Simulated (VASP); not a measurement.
**CsI: electric field gradients with PBE**

The system is CsI.

```
CELL_PARAMETERS angstrom
0.00000 3.90508 3.90508
3.90508 0.00000 3.90508
3.90508 3.90508 0.00000
ATOMIC_POSITIONS crystal
Cs 0.00000 0.00000 0.00000
I 0.50000 0.50000 0.50000
```

```
Program                : VASP 6.6.1
Task                   : electric field gradients
Functional             : PBE
Potentials or basis    : VASP PAW PBE potentials, release 64 (Cs_sv, I)
Cutoff                 : 400 eV
k mesh                 : 6 × 6 × 6
Occupations            : fermi-dirac, width 0.03 eV
Spin                   : no spin polarisation
Dipole correction      : no
Further INCAR settings : ALGO = Normal; EDIFF = 1e-08; NBANDS = 15
```

| Property | Result |
| --- | --- |
| Pressure | 0.2 GPa |
| Band gap on the k mesh | 3.90 eV |
| Largest electric field gradient by atom | under 0.05 V/Å² on every atom |

Levels at points of the mesh, in eV from the valence-band top:
| k point | band 6 | band 7 | band 8 | band 9 | band 10 | band 11 |
| --- | --- | --- | --- | --- | --- | --- |
| (0.00, 0.00, 0.00) | 0.00 | 0.00 | 0.00 | 3.90 | 5.67 | 5.67 |
| (0.50, 0.00, 0.00) | -0.77 | -0.33 | -0.33 | 5.86 | 6.34 | 7.35 |
| (0.50, 0.50, 0.00) | -0.29 | -0.10 | -0.10 | 4.48 | 5.87 | 6.98 |

Run time: 20 s on 1 thread of AMD EPYC 7R43 64-Core Processor (Zen 3), with other jobs on the host, peak memory 0.18 GiB.

Caveat: spin-orbit coupling is left out, which moves the levels of the heavy elements.
